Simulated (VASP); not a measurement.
Wanted: the native input for a VASP 6.6.1 run.

```
Task                   : single point
Functional             : PBEsol
Potentials or basis    : VASP PAW PBE potentials, release 64 (Ta_pv, N)
Cutoff                 : 520 eV
k mesh                 : 16 × 16 × 12
Occupations            : gaussian, width 0.1 eV
Spin                   : no spin polarisation
Dipole correction      : no
Further INCAR settings : ALGO = Normal; EDIFF = 1e-06; NBANDS = 24
```

The structure of TaN lies in POSCAR:

```
TaN
1.0
    2.1550270346      2.1550270346      0.0000000000
   -2.1550270346      2.1550270346      0.0000000000
    0.0000000000      0.0000000000      4.4150706151
Ta N
2 2
Direct
    0.5000000000      0.5000000000      0.0000000000
    0.0000000000      0.0000000000      0.5000000000
    0.0000000000      0.0000000000      0.0000000000
    0.5000000000      0.5000000000      0.5000000000
```

This cell differs from its parent crystal: biaxial strain in the a-b plane: -1.5 %.

The input as run:

INCAR

```
SYSTEM = TaN
  PREC = Accurate
  ENCUT = 520
  EDIFF = 1E-6
  ISMEAR = 0
  SIGMA = 0.1
  LREAL = .FALSE.
  LASPH = .TRUE.
  NELM = 80
  ALGO = Normal
  ISIF = 2
  LWAVE = .FALSE.
  LCHARG = .FALSE.
  GGA = PS
  NBANDS = 24
```

KPOINTS

```
Automatic mesh
0
G
  16 16 12
  0 0 0
```

Potentials or basis: VASP PAW PBE potentials, release 64 (Ta_pv, N).

Launch:

```console
$ cat potpaw_PBE.64/Ta_pv/POTCAR potpaw_PBE.64/N/POTCAR > POTCAR
$ mpirun -np 1 vasp_std > vasp.out
```

Results of the run:

```yaml
Pressure: 9.6 GPa
Band_gap_on_the_k_mesh: zero (bands 16 and 17 overlap by 4.06 eV)
```

Caveat: the cell differs from its parent crystal (biaxial strain in the a-b plane: -1.5 %); the stress differs along the axes, from -0 to 15 GPa; the PAW data sets were made with another functional, which shifts forces and pressure a little; spin-orbit coupling is left out, which moves the levels of the heavy elements.

Wall time 90 s on 1 thread of Intel(R) Xeon(R) 6975P-C (Granite Rapids) (shared host), peak memory 0.35 GiB.
